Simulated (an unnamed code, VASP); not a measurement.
# Two plane-wave programs on Ta12HCN

Contents of INCAR:

```
SYSTEM = Ta12HCN
PREC = Accurate
ENCUT = 520
EDIFF = 1E-6
ISMEAR = -1
SIGMA = 0.05
LREAL = Auto
LASPH = .TRUE.
NELM = 60
ALGO = Normal
ISIF = 2
LWAVE = .FALSE.
LCHARG = .FALSE.
LDIPOL = .TRUE.
IDIPOL = 3
DIPOL = 0.5 0.5 0.467
GGA = B5
ALDAX = 1.0
AGGAX = 1.0
AGGAC = 1.0
ALDAC = 0.0
NBANDS = 84
```

The input KPOINTS:

```
regular mesh
0
G
  5 5 1
  0 0 0
```

File POSCAR:

```
Ta12HCN
1.0
    5.7202017150      0.0000000000      0.0000000000
   -1.9067339050      5.3930578966      0.0000000000
    0.0000000000      0.0000000000     24.8861251426
Ta C N H
12 1 1 1
Direct
    0.2500000000      0.2500000000      0.3214642679
    0.2500000000      0.7500000000      0.3214642679
    0.7500000000      0.2500000000      0.3214642679
    0.7500000000      0.7500000000      0.3214642679
    0.5000000000      0.5000000000      0.4153022020
    0.5000000000      0.0000000000      0.4153022020
    0.0000000000      0.5000000000      0.4153022020
    0.0000000000      0.0000000000      0.4153022020
    0.7500000000      0.7500000000      0.5091401361
    0.7500000000      0.2500000000      0.5091401361
    0.2500000000      0.7500000000      0.5091401361
    0.2500000000      0.2500000000      0.5091401361
    0.2500000000      0.2500000000      0.6729703820
    0.2500000000      0.2500000000      0.6264745939
    0.2500000000      0.2500000000      0.7155041229
```

Contents of input.yaml:

```yaml
crystal:
  lattice:
    - [5.720201715, 0.0, 0.0]
    - [-1.906733905, 5.3930578966, 0.0]
    - [0.0, 0.0, 24.8861251426]
  atoms:
    - { symbol: Ta, position: [0.25, 0.25, 0.3214642679] }
    - { symbol: Ta, position: [0.25, 0.75, 0.3214642679] }
    - { symbol: Ta, position: [0.75, 0.25, 0.3214642679] }
    - { symbol: Ta, position: [0.75, 0.75, 0.3214642679] }
    - { symbol: Ta, position: [0.5, 0.5, 0.415302202] }
    - { symbol: Ta, position: [0.5, 0.0, 0.415302202] }
    - { symbol: Ta, position: [0.0, 0.5, 0.415302202] }
    - { symbol: Ta, position: [0.0, 0.0, 0.415302202] }
    - { symbol: Ta, position: [0.75, 0.75, 0.5091401361] }
    - { symbol: Ta, position: [0.75, 0.25, 0.5091401361] }
    - { symbol: Ta, position: [0.25, 0.75, 0.5091401361] }
    - { symbol: Ta, position: [0.25, 0.25, 0.5091401361] }
    - { symbol: C, position: [0.25, 0.25, 0.672970382] }
    - { symbol: "N", position: [0.25, 0.25, 0.6264745939] }
    - { symbol: H, position: [0.25, 0.25, 0.7155041229] }
hamiltonian:
  xc: blyp
  pseudopotentials: { kind: paw }
kpoints:
  mp_grid: { grid: [5, 5, 1] }
scf:
  occupations: { method: fermi_dirac, width: 0.05 }
  n_extra_bands: 37
output:
  forces: true
  eigenvalues: true
  dos: { projected: true, de: 0.05, nscf_kmesh: { grid: [8, 8, 1] } }
  write_density: true
  write_potential: true
  elf: true
  volumetric_format: npy
efield:
  axis: 3
  dipole_correction: true
  ramp_width: 0.04
```

Alike in both runs: functional BLYP; k mesh 5 × 5 × 1; occupations fermi-dirac, width 0.05 eV; no spin polarisation.

```csv
,VASP,unnamed code
version,VASP 6.6.1,unnamed code
potentials or method,"VASP PAW PBE potentials, release 64 (Ta_pv, C, N, H)",unnamed-code PAW
plane-wave cutoff (eV),520,420
valence electrons in the cell,142,166
task,single point,projected density of states
```

|  | VASP | unnamed code | unnamed code less VASP |
| --- | --- | --- | --- |
| gap on the k mesh at the Fermi level (eV) | none | none | - |
| rms of the force components (eV/Å) | 0.173 | 0.157 | -0.0156 |

VASP's potentials were made for PBE, not for BLYP. Atom by atom the forces differ by 0.069 eV/Å (rms over components). A gap of «none» marks a metal or a gap that the smearing closes. VASP's potentials hold 142 valence electrons a cell and the unnamed code's 166, so a difference there can come from the potentials and not from the codes.

Spin-orbit coupling is off throughout. Noted on VASP's run: the standard files for N, O and F lose accuracy on very short bonds.

How long it took:

- unnamed code: 97 s of wall time on 4 threads of an Arm Neoverse V2, started by `dft run input.yaml --threads 4 --pin off --max-ram 11264MiB --backend cpu --events-out ev --progress --plain --runs-dir out`.

Each run was timed once on a host shared with other jobs, which can slow it. A time includes anything else that the run computed. The unnamed code was a development build. These times show the scale of the cost.
